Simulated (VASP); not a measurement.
# CuAgO2 (C2/m) in VASP: further runs

The runs below take CuAgO2 through single point, with LDA.

Program: VASP 6.6.1. These are calculated values, not measurements. Logs are shortened: lines on timing, memory, paths and dates and some standing lists are left out, and cuts for length are marked.

### 1 The cell of the first run

Symmetry: C2/m, No. 12, monoclinic system. Conventional cell: a = 6.076 Å, b = 2.809 Å, c = 5.873 Å, α = 90.00°, β = 107.99°, γ = 90.00°. Within 2.5 Å of Cu (site symmetry 2/m) lie 4 O at 1.87 Å. Ag (site symmetry 2/m) has 6 O at 2.21 to 2.72 Å and 2 Ag at 2.81 Å within 2.9 Å. Within 2.5 Å of O (site symmetry m) lie 2 Cu at 1.87 Å and 1 Ag at 2.21 Å and 1 O at 2.46 Å.

### 2 Single point, LDA, collinear spin

The input, INCAR:

```
  ALGO = Fast
  EDIFF = 1E-7
  ENCUT = 520
  GGA = CA
  ISIF = 2
  ISMEAR = 0
  ISPIN = 2
  LASPH = T
  LCHARG = T
  LELF = T
  LMAXMIX = 4
  LORBIT = 11
  LREAL = F
  LVHAR = T
  LWAVE = F
  MAGMOM = 2 0 0 0
  NBANDS = 29
  NELM = 150
  PREC = Accurate
  SIGMA = 0.05
```

The input, KPOINTS:

```
k-points
0
Gamma
  7 7 4
```

The input, POSCAR:

```
CuAgO2
1.0
    3.0378005600     -1.4044002600      0.0000000000
    3.0378005600      1.4044002600      0.0000000000
   -1.8135303300      0.0000000000      5.5857810300
Cu Ag O
1 1 2
Direct
    0.5000000000      0.5000000000      0.5000000000
    0.0000000000      0.0000000000      0.0000000000
    0.1457000000      0.1457000000      0.6990000000
    0.8543000000      0.8543000000      0.3010000000
```

Potentials or basis: VASP PAW LDA potentials, release 64 (Cu, Ag, O).

On the command line:

```console
$ cat potpaw_LDA.64/Cu/POTCAR potpaw_LDA.64/Ag/POTCAR potpaw_LDA.64/O/POTCAR > POTCAR
$ mpirun -np 1 vasp_std > vasp.out
```

OUTCAR:

```text
EDIFF = 1E-7
   ENCUT = 520
   GGA = CA
   ISIF = 2
   ISMEAR = 0
   ISPIN = 2
   LASPH = T
   LORBIT = 11
   LREAL = F
   NELM = 150
   PREC = Accurate

 ion  position               nearest neighbor table
   1  0.500  0.500  0.500-   3 1.87   3 1.87   4 1.87   4 1.87
   2  0.000  0.000  0.000-   3 2.21   4 2.21   4 2.72   4 2.72   3 2.72   3 2.72
   3  0.146  0.146  0.699-   1 1.87   1 1.87   2 2.21   2 2.72   2 2.72
   4  0.854  0.854  0.301-   1 1.87   1 1.87   2 2.21   2 2.72   2 2.72

  LATTYP: Found a base centered monoclinic cell.
 ALAT       =     6.0756011200
 B/A-ratio  =     0.4623082498
 C/A-ratio  =     0.9666212732
 COS(beta)  =    -0.3088013718

  Lattice vectors:

 A1 = (   3.0378005600,  -1.4044002600,   0.0000000000)
 A2 = (   3.0378005600,   1.4044002600,   0.0000000000)
 A3 = (  -1.8135303300,   0.0000000000,   5.5857810300)

Analysis of symmetry for initial positions (statically):
=====================================================================
 Subroutine PRICEL returns:
 Original cell was already a primitive cell.

 Routine SETGRP: Setting up the symmetry group for a
 base centered monoclinic supercell.

 Subroutine GETGRP returns: Found  4 space group operations
 (whereof  4 operations were pure point group operations)
 out of a pool of  4 trial point group operations.

The static configuration has the point symmetry C_2h.

Analysis of symmetry for dynamics (positions and initial velocities):
=====================================================================
 Subroutine PRICEL returns:
 Original cell was already a primitive cell.

 Routine SETGRP: Setting up the symmetry group for a
 base centered monoclinic supercell.

 Subroutine GETGRP returns: Found  4 space group operations
 (whereof  4 operations were pure point group operations)
 out of a pool of  4 trial point group operations.

The dynamic configuration has the point symmetry C_2h.

Analysis of structural, dynamic, and magnetic symmetry:
=====================================================================
 Subroutine PRICEL returns:
 Original cell was already a primitive cell.

 Routine SETGRP: Setting up the symmetry group for a
 base centered monoclinic supercell.

 Subroutine GETGRP returns: Found  4 space group operations
 (whereof  4 operations were pure point group operations)
 out of a pool of  4 trial point group operations.

The overall configuration has the point symmetry C_2h.

 Subroutine INISYM returns: Found  4 space group operations
 (whereof  4 operations are pure point group operations),
 and found     1 'primitive' translations

----------------------------------------------------------------------------------------

                                     Primitive cell

  volume of cell :      47.6611

  direct lattice vectors                    reciprocal lattice vectors
     3.037800560 -1.404400260  0.000000000     0.164592767 -0.356023859  0.053438181
     3.037800560  1.404400260  0.000000000     0.164592767  0.356023859  0.053438181
    -1.813530330  0.000000000  5.585781030     0.000000000  0.000000000  0.179025994

  length of vectors
     3.346725614  3.346725614  5.872805290     0.395852758  0.395852758  0.179025994

  position of ions in fractional coordinates (direct lattice)
     0.500000000  0.500000000  0.500000000
     0.000000000  0.000000000  0.000000000
     0.145700000  0.145700000  0.699000000
     0.854300000  0.854300000  0.301000000

  ion indices of the primitive-cell ions
   primitive index   ion index
                 1           1
                 2           2
                 3           3
                 4           4

----------------------------------------------------------------------------------------

 KPOINTS: k-points

Automatic generation of k-mesh.
 Grid dimensions read from file:
 generate k-points for:    7    7    4

 Generating k-lattice:

  Cartesian coordinates                     Fractional coordinates (reciprocal lattice)
     0.023513252 -0.050860551  0.007634026     0.142857143  0.000000000 -0.000000000
     0.023513252  0.050860551  0.007634026     0.000000000  0.142857143 -0.000000000
     0.000000000  0.000000000  0.044756498     0.000000000  0.000000000  0.250000000

  Length of vectors
     0.056550394  0.056550394  0.044756498

  Shift w.r.t. Gamma in fractional coordinates (k-lattice)
     0.000000000  0.000000000  0.000000000

 Subroutine IBZKPT returns following result:
 ===========================================

 Found     60 irreducible k-points:

 Following reciprocal coordinates:
            Coordinates               Weight
  0.000000  0.000000  0.000000      1.000000
  0.142857  0.000000  0.000000      4.000000
  0.285714  0.000000 -0.000000      4.000000
  0.428571  0.000000  0.000000      4.000000
  0.142857  0.142857  0.000000      2.000000
  0.285714  0.142857  0.000000      4.000000
[... 16 lines left out ...]
 -0.142857 -0.000000  0.250000      4.000000
  0.142857  0.142857  0.250000      2.000000
 [... further k-points ...]
   k-points           NKPTS =     60   k-points in BZ     NKDIM =     60   number of bands    NBANDS=     29
   number of dos      NEDOS =    301   number of ions     NIONS =      4
   total plane-waves  NPLWV =  37632
   dimension x,y,z NGX =    28 NGY =   28 NGZ =   48
   dimension x,y,z NGXF=    56 NGYF=   56 NGZF=   96
   ions per type =               1   1   2
   NGX,Y,Z   is equivalent  to a cutoff of  13.91, 13.91, 13.59 a.u.
   NGXF,Y,Z  is equivalent  to a cutoff of  27.82, 27.82, 27.18 a.u.
 SYSTEM =  unknown system
   PREC   = accura    normal or accurate (medium, high low for compatibility)
   ISTART =      0    job   : 0-new  1-cont  2-samecut
   ICHARG =      2    charge: 1-file 2-atom 10-const
   ISPIN  =      2    spin polarized calculation?
   LNONCOLLINEAR =      F non collinear calculations
   LSORBIT =      F    spin-orbit coupling
   LASPH  =      T    aspherical Exc in radial PAW
   ENCUT  =  520.0 eV  38.22 Ry    6.18 a.u.   6.22  6.22 10.92*2*pi/ulx,y,z
   NELM   =    150;   NELMIN=  2; NELMDL= -5     # of ELM steps
   EDIFF  = 0.1E-06   stopping-criterion for ELM
   LREAL  =      F    real-space projection
   EDIFFG = 0.1E-05   stopping-criterion for IOM
   NSW    =      0    number of steps for IOM
   IBRION =     -1    ionic relax: 0-MD 1-quasi-New 2-CG
   NFREE  =      0    steps in history (QN), initial steepest desc. (CG)
   ISIF   =      2    stress and relaxation
   ISYM   =      2    0-nonsym 1-usesym 2-fastsym
   POTIM  = 0.5000    time-step for ionic-motion
   TEBEG  =    0.0;   TEEND  =   0.0 temperature during run
   PSTRESS=    0.0 pullay stress
   NELECT =      34.0000    total number of electrons
   NUPDOWN=      -1.0000    fix difference up-down
   EMIN   =  10.00;   EMAX   =-10.00  energy-range for DOS
   EFERMI =   0.00;   METHOD = LEGACY
   ISMEAR =     0;   SIGMA  =   0.05  broadening in eV -4-tet -1-fermi 0-gaus
   EFERMI_NEDOS =   21; number of points for ismear=-14 and -15
   IALGO  =     68    algorithm
   IMIX   =      4    mixing-type and parameters
     AMIX     =   0.40;   BMIX     =  1.00
     AMIX_MAG =   1.60;   BMIX_MAG =  1.00
  volume/ion in A,a.u.               =      11.92        80.41
  Fermi-wavevector in a.u.,A,eV,Ry     =   1.462783  2.764258 29.112834  2.139733
  Thomas-Fermi vector in A             =   2.578955
   LORBIT       =     11    0 simple, 1 ext, 2 COOP (PROOUT), +10 PAW based schemes
   GGA     = CA    functional components
   LHFCALC =     F    Hartree Fock is set to
   AEXX    =    0.0000 exact exchange contribution
   IVDW    =     0    specifies the selected vdW correction
   LEPSILON=     F    determine dielectric tensor
   LRPA    =     F    only Hartree local field effects (RPA)
 spin polarized calculation
 RMM-DIIS sequential band-by-band and
 Gauss-broadening in eV      SIGMA  =   0.05
  energy-cutoff  :      520.00
  volume of cell :       47.66
 maximum number of plane-waves:      1316
 NGX is ok and might be reduce to    28
   NGX = 13   NGY = 13   NGZ = 21

 number of electron      34.0000010 magnetization      -0.0000606

 number of electron      34.0000010 magnetization       0.0000207

 Free energy of the ion-electron system (eV)
  ---------------------------------------------------
  ext. energy  EPLUGINS =         0.00000000
  ---------------------------------------------------
  free energy    TOTEN  =       -21.22228663 eV

  energy without entropy =      -21.22130877  energy(sigma->0) =      -21.22179770

 E-fermi :   4.8374     XC(G=0): -12.0777

 val. band max:        4.8093577614   @ k =  -0.2857   0.1429   0.5000
 cond. band min:       4.8739298929   @ k =   0.4286   0.0000   0.5000
 fundamental gap:      0.0645721315
 Fermi energy:         4.8373961462

 spin component 1

 k-point     1 :       0.0000    0.0000    0.0000
  band No.  band energies     occupation
      1     -14.0461      1.00000
      2     -12.6982      1.00000
      3      -2.3796      1.00000
      4      -1.0091      1.00000
      5      -0.2322      1.00000
      6       0.5505      1.00000
[... 757 lines left out ...]
     28      24.4097      0.00000
     29      25.6726      0.00000

 [... further k-points ...]

 spin component 2

 k-point     1 :       0.0000    0.0000    0.0000
  band No.  band energies     occupation
      1     -14.0461      1.00000
      2     -12.6982      1.00000
      3      -2.3796      1.00000
      4      -1.0091      1.00000
      5      -0.2322      1.00000
      6       0.5504      1.00000
[... 757 lines left out ...]
     28      24.4098      0.00000
     29      25.6708      0.00000

 [... further k-points ...]

------------------------ aborting loop because EDIFF is reached ----------------------------------------

  FORCE on cell =-STRESS in cart. coord.  units (eV):
  Direction    XX          YY          ZZ          XY          YZ          ZX
  --------------------------------------------------------------------------------------
  -------------------------------------------------------------------------------------
  Total       -2.4584901     -2.4816443     -3.4194018      0.0000000      0.0000000      0.6230196
  in kB      -82.6446971    -83.4230498   -114.9467385      0.0000000      0.0000000     20.9434511
  external PRESSURE =     -93.6714951 kB  Pullay stress =       0.0000000 kB

 VOLUME and BASIS-vectors are now :
 -----------------------------------------------------------------------------
  energy-cutoff  :      520.00
  volume of cell :       47.66
      direct lattice vectors                 reciprocal lattice vectors
     3.037800560 -1.404400260  0.000000000     0.164592767 -0.356023859  0.053438181
     3.037800560  1.404400260  0.000000000     0.164592767  0.356023859  0.053438181
    -1.813530330  0.000000000  5.585781030     0.000000000  0.000000000  0.179025994

 POSITION                                       TOTAL-FORCE (eV/Angst)
 -----------------------------------------------------------------------------------
      2.13104      0.00000      2.79289         0.000000      0.000000      0.000000
      0.00000      0.00000      0.00000         0.000000      0.000000      0.000000
     -0.38244      0.00000      3.90446        -0.426320      0.000000      0.284453
      4.64451      0.00000      1.68132         0.426320      0.000000     -0.284453
 -----------------------------------------------------------------------------------
    total drift:                                0.000000      0.000000      0.000000

  FREE ENERGIE OF THE ION-ELECTRON SYSTEM (eV)
  ---------------------------------------------------
  free  energy   TOTEN  =       -21.2222866292 eV

  energy  without entropy=      -21.2213087744  energy(sigma->0) =      -21.22179770

 total charge

# of ion       s       p       d       tot
------------------------------------------
    1        0.448   0.519   9.062  10.029
    2        0.314   0.217   9.195   9.726
    3        1.569   3.315   0.000   4.883
    4        1.569   3.315   0.000   4.883
--------------------------------------------------
tot          3.899   7.366  18.257  29.521

 magnetization (x)

# of ion       s       p       d       tot
------------------------------------------
    1       -0.000  -0.000   0.000   0.000
    2       -0.000  -0.000  -0.000  -0.000
    3       -0.000  -0.000   0.000  -0.000
    4       -0.000  -0.000   0.000  -0.000
--------------------------------------------------
tot         -0.000  -0.000   0.000  -0.000
```

Run time: 2 min. Hardware: 1 thread of Intel Xeon 6975P-C (Granite Rapids), shared host; peak memory 0.27 GiB.

What came out:

```yaml
Free_energy: -21.2223 eV
Pressure: -9.4 GPa
Largest_force: 0.513 eV/Å
Band_gap_on_the_k_mesh: zero (filled and empty bands overlap)
Net_moment: 0.00 μB per cell
Valence_electrons_inside_the_program's_atomic_spheres: Cu 10.03; Ag 9.73; O 4.88
```

Forces in eV/Å, atoms in the order of the input:
```
Cu   0.000  0.000  0.000
Ag   0.000  0.000  0.000
O   -0.426  0.000  0.284
O    0.426  0.000 -0.284
```

Levels at points of the mesh, in eV from the Fermi level:
Spin up:
```csv
k point,band 14,band 15,band 16,band 17,band 18,band 19,band 20,band 21
"(0.00, 0.00, 0.00)",-2.37,-2.16,-1.86,-0.36,1.13,1.29,5.64,7.71
"(0.00, 0.00, 0.50)",-2.08,-1.74,-0.85,-0.82,1.00,2.79,4.21,9.27
```
Spin down:
```
           k point  band 13  band 14  band 15  band 16  band 17  band 18  band 19  band 20  band 21  band 22
(0.00, 0.00, 0.00)    -2.38    -2.37    -2.16    -1.86    -0.36     1.13     1.29     5.64     7.71    12.62
(0.00, 0.00, 0.50)    -2.44    -2.08    -1.74    -0.85    -0.82     1.00     2.79     4.21     9.27    11.68
```

Caveat: the cell stands under tension; semilocal functionals often make such compounds metallic where correlation or magnetic order opens a gap, which also shifts bond lengths. With open d or f shells a metallic result of LDA can be an artefact of self-interaction; +U or a hybrid may open a gap.

### 3 Single point, LDA, collinear spin

The input, INCAR:

```
  ALGO = Normal
  EDIFF = 1E-7
  ENCUT = 520
  GGA = CA
  ISIF = 2
  ISMEAR = 0
  ISPIN = 2
  LASPH = True
  LCHARG = False
  LMAXMIX = 4
  LORBIT = 11
  LREAL = False
  LWAVE = False
  MAGMOM = 1.8 0 0 0
  NBANDS = 29
  NELM = 150
  NUPDOWN = 1.8
  PREC = Accurate
  SIGMA = 0.05
```

KPOINTS is that of step 2.

POSCAR is that of step 2.

Potentials or basis: VASP PAW LDA potentials, release 64 (Cu, Ag, O).

On the command line:

```console
$ cat potpaw_LDA.64/Cu/POTCAR potpaw_LDA.64/Ag/POTCAR potpaw_LDA.64/O/POTCAR > POTCAR
$ mpirun -np 1 vasp_std > vasp.out
```

Run time: 95 s. Hardware: 1 thread of Intel Xeon 6975P-C (Granite Rapids), shared host; peak memory 0.26 GiB.

The run converged. Its results:

```yaml
Free_energy: -20.4925 eV
Pressure: -5.1 GPa
Largest_force: 1.205 eV/Å
Net_moment: 1.80 μB per cell
Site_moments: Cu +0.63; Ag +0.26; O +0.39 μB
Valence_electrons_inside_the_program's_atomic_spheres: Cu 10.03; Ag 9.69; O 4.89
```

Forces in eV/Å, atoms in the order of the input:
```
Cu   0.000  0.000  0.000
Ag   0.000  0.000  0.000
O    0.025  0.000  1.205
O   -0.025  0.000 -1.205
```

Stress tensor (GPa, compression positive):
```
-8.95  0.00  4.79
 0.00  1.28  0.00
 4.79  0.00 -7.76
```

Caveat: the cell stands under tension; the total moment is fixed, so each spin has its own Fermi level; a cell with one magnetic atom can't hold antiferromagnetic order, which such compounds often take; forces of over 1 eV/Å act on the atoms, so gaps and moduli don't describe the material at rest.
